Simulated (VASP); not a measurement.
# Sr2MnF4 (I4/mmm) in VASP: single point with r2SCAN+U

Aim: the single point of Sr2MnF4 with r2SCAN+U.

All numbers are computed with VASP 6.6.1; they aren't measurements. Logs are shortened: lines on timing, memory, paths and dates and some standing lists are left out, and cuts for length are marked.

### 1 The cell of the first run

It takes space group I4/mmm (No. 139, tetragonal). The conventional cell has a = 4.076 Å, b = 4.076 Å, c = 12.651 Å, α = 90.00°, β = 90.00°, γ = 90.00°. Within 2.6 Å of F (site symmetry 4mm) lie 1 Mn at 1.94 Å and 1 Sr at 2.53 Å. Within 2.9 Å of F (site symmetry mmm) lie 2 Mn at 2.04 Å and 4 Sr at 2.76 Å and 8 F at 2.81 to 2.88 Å. Within 3.5 Å of Sr (site symmetry 4mm) lie 9 F at 2.53 to 2.88 Å and 4 Mn at 3.43 Å. Mn (site symmetry 4/mmm) has 6 F at 1.94 to 2.04 Å within 2.6 Å.

### 2 Single point, r2SCAN+U

The input, POSCAR:

```
Sr2MnF4
1.0
    0.0000000000      4.0760843300      0.0000000000
    4.0760843300      0.0000000000      0.0000000000
    2.0380426700      2.0380426700     -6.3256546300
F Sr Mn
4 2 1
Direct
    0.1530000000      0.1530000000      0.6940000000
    0.8470000000      0.8470000000      0.3060000000
    0.0000000000      0.5000000000      0.0000000000
    0.5000000000      0.0000000000      0.0000000000
    0.3530000000      0.3530000000      0.2940000000
    0.6470000000      0.6470000000      0.7060000000
    0.0000000000      0.0000000000      0.0000000000
```

The input, INCAR.step1:

```
SYSTEM = Sr2MnF4
PREC     = Accurate       ! precision mode
ENCUT    = 520            ! plane-wave cutoff, eV
ISMEAR   = -1             ! smearing method
SIGMA    = 0.1            ! smearing width, eV
LREAL    = .FALSE.        ! projectors in reciprocal space
LASPH    = .TRUE.         ! aspherical terms in the spheres
NELM     = 150            ! most SCF steps
LMAXMIX  = 4              ! l up to which the mixer works
LDAU     = .TRUE.         ! DFT+U
LDAUTYPE = 1            
LDAUL    = -1 -1 2        ! shell
LDAUU    = 0 0 2.89       ! U, eV
LDAUJ    = 0 0 0.41     
NBANDS   = 40             ! bands
GGA      = PE             ! functional
ALGO     = Normal         ! electronic algorithm
EDIFF    = 1E-4           ! SCF threshold, eV
LWAVE    = .TRUE.         ! write WAVECAR
LCHARG   = .FALSE.        ! write CHGCAR
```

The input, INCAR.step2:

```
SYSTEM = Sr2MnF4
PREC     = Accurate       ! precision mode
ENCUT    = 520            ! plane-wave cutoff, eV
EDIFF    = 1E-6           ! SCF threshold, eV
ISMEAR   = -1             ! smearing method
SIGMA    = 0.1            ! smearing width, eV
LREAL    = .FALSE.        ! projectors in reciprocal space
LASPH    = .TRUE.         ! aspherical terms in the spheres
NELM     = 150            ! most SCF steps
ALGO     = Normal         ! electronic algorithm
ISIF     = 2              ! what is computed and relaxed
LWAVE    = .FALSE.        ! write WAVECAR
LCHARG   = .FALSE.        ! write CHGCAR
LMAXMIX  = 4              ! l up to which the mixer works
LDAU     = .TRUE.         ! DFT+U
LDAUTYPE = 1            
LDAUL    = -1 -1 2        ! shell
LDAUU    = 0 0 2.89       ! U, eV
LDAUJ    = 0 0 0.41     
LDAUPRINT= 1            
METAGGA  = R2SCAN         ! meta-GGA
LMIXTAU  = .TRUE.       
NBANDS   = 40             ! bands
ISTART   = 1
```

The input, KPOINTS:

```
regular mesh
0
G
  5 5 5
  0 0 0
```

Potentials or basis: VASP PAW PBE potentials, release 64 (F, Sr_sv, Mn_pv).

Launch:

```console
$ cat potpaw_PBE.64/F/POTCAR potpaw_PBE.64/Sr_sv/POTCAR potpaw_PBE.64/Mn_pv/POTCAR > POTCAR
$ cp INCAR.step1 INCAR
$ mpirun -np 1 vasp_std > vasp.out
$ cp INCAR.step2 INCAR
$ mpirun -np 1 vasp_std > vasp.out
```

OUTCAR:

```text
SYSTEM = Sr2MnF4
   PREC = Accurate
   ENCUT = 520
   EDIFF = 1E-6
   ISMEAR = -1
   LREAL = .FALSE.
   LASPH = .TRUE.
   NELM = 150
   ISIF = 2
   METAGGA = R2SCAN
   ISTART = 1

 ion  position               nearest neighbor table
   1  0.153  0.153  0.694-   7 1.94   5 2.53   6 2.88   6 2.88   6 2.88   6 2.88
   2  0.847  0.847  0.306-   7 1.94   6 2.53   5 2.88   5 2.88   5 2.88   5 2.88
   3  0.000  0.500  0.000-   7 2.04   7 2.04   6 2.76   5 2.76   6 2.76   5 2.76
   4  0.500  0.000  0.000-   7 2.04   7 2.04   5 2.76   6 2.76   6 2.76   5 2.76
   5  0.353  0.353  0.294-   1 2.53   4 2.76   3 2.76   3 2.76   4 2.76   2 2.88   2 2.88   2 2.88
                             2 2.88   7 3.43   7 3.43   7 3.43   7 3.43   6 3.72   6 3.89   6 3.89
   6  0.647  0.647  0.706-   2 2.53   4 2.76   3 2.76   3 2.76   4 2.76   1 2.88   1 2.88   1 2.88
                             1 2.88   7 3.43   7 3.43   7 3.43   7 3.43   5 3.72   5 3.89   5 3.89
   7  0.000  0.000  0.000-   1 1.94   2 1.94   3 2.04   4 2.04   3 2.04   4 2.04   6 3.43   5 3.43
                             5 3.43   6 3.43   5 3.43   6 3.43   6 3.43   5 3.43

  LATTYP: Found a body centered tetragonal cell.
 ALAT       =     4.0760843300
 C/A-ratio  =     3.1037898718

  Lattice vectors:

 A1 = (  -2.0380426700,   2.0380416600,   6.3256546300)
 A2 = (   2.0380416600,  -2.0380426700,   6.3256546300)
 A3 = (   2.0380426700,   2.0380426700,  -6.3256546300)

Analysis of symmetry for initial positions (statically):
=====================================================================
 Subroutine PRICEL returns:
 Original cell was already a primitive cell.

 Routine SETGRP: Setting up the symmetry group for a
 body centered tetragonal supercell.

 Subroutine GETGRP returns: Found 16 space group operations
 (whereof 16 operations were pure point group operations)
 out of a pool of 16 trial point group operations.

The static configuration has the point symmetry D_4h.

Analysis of symmetry for dynamics (positions and initial velocities):
=====================================================================
 Subroutine PRICEL returns:
 Original cell was already a primitive cell.

 Routine SETGRP: Setting up the symmetry group for a
 body centered tetragonal supercell.

 Subroutine GETGRP returns: Found 16 space group operations
 (whereof 16 operations were pure point group operations)
 out of a pool of 16 trial point group operations.

The dynamic configuration has the point symmetry D_4h.

 Subroutine INISYM returns: Found 16 space group operations
 (whereof 16 operations are pure point group operations),
 and found     1 'primitive' translations

----------------------------------------------------------------------------------------

                                     Primitive cell

  volume of cell :     105.0974

  direct lattice vectors                    reciprocal lattice vectors
     0.000000000  4.076084330  0.000000000     0.000000000  0.245333491  0.079043222
     4.076084330  0.000000000  0.000000000     0.245333491  0.000000000  0.079043222
     2.038042670  2.038042670 -6.325654630     0.000000000  0.000000000 -0.158086405

  length of vectors
     4.076084330  4.076084330  6.951341047     0.257752503  0.257752503  0.158086405

  position of ions in fractional coordinates (direct lattice)
     0.153000000  0.153000000  0.694000000
     0.847000000  0.847000000  0.306000000
     0.000000000  0.500000000  0.000000000
     0.500000000  0.000000000  0.000000000
     0.353000000  0.353000000  0.294000000
     0.647000000  0.647000000  0.706000000
     0.000000000  0.000000000  0.000000000

  ion indices of the primitive-cell ions
   primitive index   ion index
                 1           1
                 2           2
                 3           3
                 4           4
                 5           5
                 6           6
[... 62 lines left out ...]
   LSORBIT =      F    spin-orbit coupling
   LASPH  =      T    aspherical Exc in radial PAW
   ENCUT  =  520.0 eV  38.22 Ry    6.18 a.u.   7.58  7.58 12.92*2*pi/ulx,y,z
   NELM   =    150;   NELMIN=  2; NELMDL=  0     # of ELM steps
   EDIFF  = 0.1E-05   stopping-criterion for ELM
   LREAL  =      F    real-space projection
   EDIFFG = 0.1E-04   stopping-criterion for IOM
   NSW    =      0    number of steps for IOM
   IBRION =     -1    ionic relax: 0-MD 1-quasi-New 2-CG
   NFREE  =      0    steps in history (QN), initial steepest desc. (CG)
   ISIF   =      2    stress and relaxation
   ISYM   =      2    0-nonsym 1-usesym 2-fastsym
   POTIM  = 0.5000    time-step for ionic-motion
   TEBEG  =    0.0;   TEEND  =   0.0 temperature during run
   PSTRESS=    0.0 pullay stress
   NELECT =      61.0000    total number of electrons
   NUPDOWN=      -1.0000    fix difference up-down
   EMIN   =  10.00;   EMAX   =-10.00  energy-range for DOS
   EFERMI =   0.00;   METHOD = LEGACY
   ISMEAR =    -1;   SIGMA  =   0.10  broadening in eV -4-tet -1-fermi 0-gaus
   EFERMI_NEDOS =   21; number of points for ismear=-14 and -15
   IALGO  =     38    algorithm
   IMIX   =      4    mixing-type and parameters
     AMIX     =   0.40;   BMIX     =  1.00
     AMIX_MAG =   1.60;   BMIX_MAG =  1.00
  volume/ion in A,a.u.               =      15.01       101.32
  Fermi-wavevector in a.u.,A,eV,Ry     =   1.365592  2.580594 25.372695  1.864840
  Thomas-Fermi vector in A             =   2.491807
   LORBIT       =      0    0 simple, 1 ext, 2 COOP (PROOUT), +10 PAW based schemes
 LDA+U is selected, type is set to LDAUTYPE =  1
   angular momentum for each species LDAUL =    -1   -1    2
   U (eV)           for each species LDAUU =   0.0  0.0  2.9
   J (eV)           for each species LDAUJ =   0.0  0.0  0.4
   METAGGA = R2SCAN    functional components
   LHFCALC =     F    Hartree Fock is set to
   AEXX    =    0.0000 exact exchange contribution
   IVDW    =     0    specifies the selected vdW correction
   LEPSILON=     F    determine dielectric tensor
   LRPA    =     F    only Hartree local field effects (RPA)
 non-spin polarized calculation
  energy-cutoff  :      520.00
  volume of cell :      105.10
 maximum number of plane-waves:      2850
 NGX is ok and might be reduce to    30
   NGX = 15   NGY = 15   NGZ = 25

atom =   7  type =  3  l = 2

 onsite density matrix

spin component  1

  0.8847 -0.0000 -0.0000 -0.0000  0.0000
 -0.0000  0.8560  0.0000  0.0000  0.0000
 -0.0000  0.0000  0.0959  0.0000 -0.0000
 -0.0000  0.0000  0.0000  0.8560 -0.0000
  0.0000  0.0000 -0.0000 -0.0000  0.0688

spin component  2

  0.8847 -0.0000 -0.0000 -0.0000  0.0000
 -0.0000  0.8560  0.0000  0.0000  0.0000
 -0.0000  0.0000  0.0959  0.0000 -0.0000
 -0.0000  0.0000  0.0000  0.8560 -0.0000
  0.0000  0.0000 -0.0000 -0.0000  0.0688

 occupancies and eigenvectors

  o =  0.0688  v = -0.0000 -0.0000  0.0000  0.0000  1.0000  0.0000  0.0000  0.0000  0.0000  0.0000      0.0000  0.0000  0.0000  0.0000  0.0000  0.0000  0.0000  0.0000  0.0000  0.0000
  o =  0.0688  v =  0.0000  0.0000  0.0000  0.0000  0.0000 -0.0000 -0.0000  0.0000  0.0000  1.0000      0.0000  0.0000  0.0000  0.0000  0.0000  0.0000  0.0000  0.0000  0.0000  0.0000
  o =  0.0959  v = -0.0000  0.0000 -1.0000  0.0000  0.0000  0.0000  0.0000  0.0000  0.0000  0.0000      0.0000  0.0000  0.0000  0.0000  0.0000  0.0000  0.0000  0.0000  0.0000  0.0000
  o =  0.0959  v =  0.0000  0.0000  0.0000  0.0000  0.0000 -0.0000  0.0000 -1.0000  0.0000  0.0000      0.0000  0.0000  0.0000  0.0000  0.0000  0.0000  0.0000  0.0000  0.0000  0.0000
  o =  0.8560  v =  0.0000  0.0000  0.0000  0.0000  0.0000 -0.0000 -0.7072 -0.0000 -0.7070 -0.0000      0.0000  0.0000  0.0000  0.0000  0.0000  0.0000  0.0000  0.0000  0.0000  0.0000
  o =  0.8560  v = -0.0000 -0.7072 -0.0000 -0.7070 -0.0000  0.0000  0.0000  0.0000  0.0000  0.0000      0.0000  0.0000  0.0000  0.0000  0.0000  0.0000  0.0000  0.0000  0.0000  0.0000
  o =  0.8560  v =  0.0000 -0.7070  0.0000  0.7072 -0.0000  0.0000  0.0000  0.0000  0.0000  0.0000      0.0000  0.0000  0.0000  0.0000  0.0000  0.0000  0.0000  0.0000  0.0000  0.0000
  o =  0.8560  v =  0.0000  0.0000  0.0000  0.0000  0.0000  0.0000 -0.7070  0.0000  0.7072 -0.0000      0.0000  0.0000  0.0000  0.0000  0.0000  0.0000  0.0000  0.0000  0.0000  0.0000
  o =  0.8847  v =  0.0000  0.0000  0.0000  0.0000  0.0000  1.0000 -0.0000 -0.0000 -0.0000  0.0000      0.0000  0.0000  0.0000  0.0000  0.0000  0.0000  0.0000  0.0000  0.0000  0.0000
  o =  0.8847  v =  1.0000 -0.0000 -0.0000 -0.0000  0.0000  0.0000  0.0000  0.0000  0.0000  0.0000      0.0000  0.0000  0.0000  0.0000  0.0000  0.0000  0.0000  0.0000  0.0000  0.0000

 number of electron      61.0000013 magnetization

 Free energy of the ion-electron system (eV)
  ---------------------------------------------------
  ext. energy  EPLUGINS =         0.00000000
  ---------------------------------------------------
  free energy    TOTEN  =       -72.66434576 eV

  energy without entropy =      -72.59204211  energy(sigma->0) =      -72.62819394

 E-fermi :   6.2624     XC(G=0): -10.6523

 val. band max:        6.1952512982   @ k =  -0.2000   0.0000   0.4000
 cond. band min:       6.2703739693   @ k =   0.4000   0.0000   0.2000
 fundamental gap:      0.0751226711
 Fermi energy:         6.2624374273

 k-point     1 :       0.0000    0.0000    0.0000
  band No.  band energies     occupation
      1     -42.1427      2.00000
      2     -42.1052      2.00000
      3     -42.1037      2.00000
      4     -32.8032      2.00000
      5     -32.7439      2.00000
      6     -22.5695      2.00000
[... 763 lines left out ...]
     39       9.5522      0.00000
     40      10.2442      0.00000

------------------------ aborting loop because EDIFF is reached ----------------------------------------

  FORCE on cell =-STRESS in cart. coord.  units (eV):
  Direction    XX          YY          ZZ          XY          YZ          ZX
  --------------------------------------------------------------------------------------
  -------------------------------------------------------------------------------------
  Total        1.7932195      1.7932195      6.5263077      0.0000000     -0.0000005     -0.0000005
  in kB       27.3370879     27.3370879     99.4915800      0.0000000     -0.0000079     -0.0000079
  external PRESSURE =      51.3885852 kB  Pullay stress =       0.0000000 kB

 VOLUME and BASIS-vectors are now :
 -----------------------------------------------------------------------------
  energy-cutoff  :      520.00
  volume of cell :      105.10
      direct lattice vectors                 reciprocal lattice vectors
     0.000000000  4.076084330  0.000000000     0.000000000  0.245333491  0.079043222
     4.076084330  0.000000000  0.000000000     0.245333491  0.000000000  0.079043222
     2.038042670  2.038042670 -6.325654630     0.000000000  0.000000000 -0.158086405

 POSITION                                       TOTAL-FORCE (eV/Angst)
 -----------------------------------------------------------------------------------
      2.03804      2.03804     -4.39000        -0.000000     -0.000000      1.850171
      4.07608      4.07608     -1.93565         0.000000      0.000000     -1.850171
      2.03804      0.00000      0.00000         0.000000      0.000000      0.000000
      0.00000      2.03804      0.00000         0.000000     -0.000000      0.000000
      2.03804      2.03804     -1.85974        -0.000000     -0.000000      0.321568
      4.07608      4.07608     -4.46591         0.000000      0.000000     -0.321568
      0.00000      0.00000      0.00000        -0.000000     -0.000000      0.000000
 -----------------------------------------------------------------------------------
    total drift:                               -0.000000     -0.000000     -0.000000

  FREE ENERGIE OF THE ION-ELECTRON SYSTEM (eV)
  ---------------------------------------------------
  free  energy   TOTEN  =       -72.6643457597 eV

  energy  without entropy=      -72.5920421113  energy(sigma->0) =      -72.62819394
```

Run time: 9.7 min. Hardware: 1 thread of Intel Xeon 8259CL, shared host; peak memory 0.27 GiB.

Results:

```yaml
Free_energy: -72.6643 eV
Pressure: 5.1 GPa
Largest_force: 1.850 eV/Å
Band_gap_on_the_k_mesh: zero (an odd number of electrons rules out a gap without spin polarisation)
```

Forces on the atoms (eV/Å):
```
F    0.000  0.000  1.850
F    0.000  0.000 -1.850
F    0.000  0.000  0.000
F    0.000  0.000  0.000
Sr   0.000  0.000  0.322
Sr   0.000  0.000 -0.322
Mn   0.000  0.000  0.000
```

Stress tensor (GPa, compression positive):
```
2.73 0.00 0.00
0.00 2.73 0.00
0.00 0.00 9.95
```

Levels at points of the mesh, in eV from the Fermi level:
```
           k point  band 26  band 27  band 28  band 29  band 30  band 31  band 32  band 33  band 34  band 35
(0.00, 0.00, 0.00)    -8.05    -8.05    -1.65    -1.52    -1.02    -1.02     0.08     1.46     1.50     1.90
```

Eigenvalues of the final occupation matrices:
| site | spin | trace | eigenvalues |
| --- | --- | --- | --- |
| site 7 d | 1 | 2.76 | 0.07 0.10 0.86 0.86 0.88 |
| site 7 d | 2 | 2.76 | 0.07 0.10 0.86 0.86 0.88 |

Caveat: the cell stands under pressure; the PAW data sets were made with another functional, which shifts forces and pressure a little; an odd number of electrons without spin polarisation forces a metal; a magnetic or distorted state may lie lower; the run has no spin polarisation; U without spin polarisation on a metal has little footing. Spin polarisation is off, so any magnetic state and its effect on volume and gap are missing.
